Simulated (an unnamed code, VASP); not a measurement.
One calculation of Bi3Br2, two programs

```
Bi Br
1.0
     6.49168    0.00000    0.00000
    -3.24584    5.62196    0.00000
     0.00000    0.00000    8.79451
Bi Br
3 2
Direct
  0.50976 0.01951 0.00000
  0.98049 0.49024 0.00000
  0.50976 0.49024 0.00000
  0.33333 0.66667 0.28642
  0.33333 0.66667 0.71358
```

Alike in both runs: functional PBE; k mesh 6 × 6 × 4; occupations gaussian, width 0.1 eV; no spin polarisation.

The unnamed code relaxed the structure, and its values are those at the end. VASP's run is a single point on that final structure, the one shown.

```csv
,VASP,unnamed code
version,VASP 6.6.1,unnamed code
potentials or method,"VASP PAW PBE potentials, release 64 (Bi_d, Br)","scalar-relativistic, plane waves, PAW"
plane-wave cutoff (eV),520,420
valence electrons in the cell,59,59
```

|  | VASP | unnamed code | unnamed code less VASP |
| --- | --- | --- | --- |
| gap on the k mesh at the Fermi level (eV) | none | none | - |
| pressure (GPa) | 0.0 | 0.0 | +0.02 |
| rms of the force components (eV/Å) | 0.010 | 0.008 | -0.0024 |

A gap of «none» marks a metal or a gap that the smearing closes.

Neither program's run includes spin-orbit coupling.

Cost of the runs:

- unnamed code: 117 s of wall time on 1 thread of an Intel Xeon 6975P-C (Granite Rapids), started by `dft run input.yaml --threads 1 --pin off --max-ram 2560MiB --backend cpu --events-out ev --progress --plain --runs-dir out`.

Each run was timed once on a shared host, so it is rough. The unnamed code's time covers its whole relaxation, of 16 steps. The unnamed code was a development build. These times show the scale of the cost.
